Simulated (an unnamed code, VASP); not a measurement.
SrO: VASP beside the unnamed code

POSCAR

```
SrO
1.0
    0.0000000000      2.6086379372      2.6086379372
    2.6086379372      0.0000000000      2.6086379372
    2.6086379372      2.6086379372      0.0000000000
Sr O
1 1
Direct
    0.0000000000      0.0000000000      0.0000000000
    0.5000000000      0.5000000000      0.5000000000
```

Contents of INCAR.step1:

```
ALGO = Normal
EDIFF = 1E-5
ENCUT = 520
GGA = PE
ISIF = 2
ISMEAR = -1
LASPH = T
LCHARG = F
LREAL = F
LWAVE = T
NBANDS = 15
NELM = 80
PREC = Accurate
SIGMA = 0.05
```

The input INCAR.step2:

```
ALGO = Normal
EDIFF = 1E-7
ENCUT = 520
GGA = PE
HFSCREEN = 0.2079
ISIF = 2
ISMEAR = -1
ISTART = 1
LASPH = T
LCHARG = F
LHFCALC = T
LREAL = F
LWAVE = F
NBANDS = 15
NELM = 80
PREC = Accurate
PRECFOCK = Normal
SIGMA = 0.05
```

KPOINTS

```
k-points
0
Gamma
  4 4 4
```

Input for the unnamed code:

```yaml
crystal:
  lattice:
    - [0.0, 2.608637937209, 2.608637937209]
    - [2.608637937209, 0.0, 2.608637937209]
    - [2.608637937209, 2.608637937209, 0.0]
  atoms:
    - { symbol: Sr, position: [0.0, 0.0, 0.0] }
    - { symbol: O, position: [0.5, 0.5, 0.5] }
kpoints:
  mp_grid: { grid: [4, 4, 4] }
hamiltonian:
  xc: hse06
  pseudopotentials: { kind: paw }
scf:
  occupations: { method: fermi_dirac, width: 0.05 }
output:
  forces: true
  stress: true
  eigenvalues: true
```

Alike in both runs: task single point; functional HSE06; k mesh 4 × 4 × 4; occupations fermi-dirac, width 0.05 eV; no spin polarisation.

|  | VASP | unnamed code |
| --- | --- | --- |
| version | VASP 6.6.1 | unnamed-code development build |
| potentials or method | VASP PAW PBE potentials, release 64 (Sr_sv, O), cutoff 520 eV | plane waves, PAW datasets (generated soft set 1) |
| valence electrons in the cell | 16 | 16 |

VASP gave:

* gap on the k mesh at the Fermi level (eV): 4.75

**Question.** Estimate the unnamed code's values.

**Answer.** gap on the k mesh at the Fermi level (eV): 4.79.

The unnamed code's warnings: stress exchange threshold loose, stress scf threshold loose.

The k mesh is coarse, so the values compare programs but aren't converged.

Command: `mpirun -np 1 vasp_std > vasp.out`.
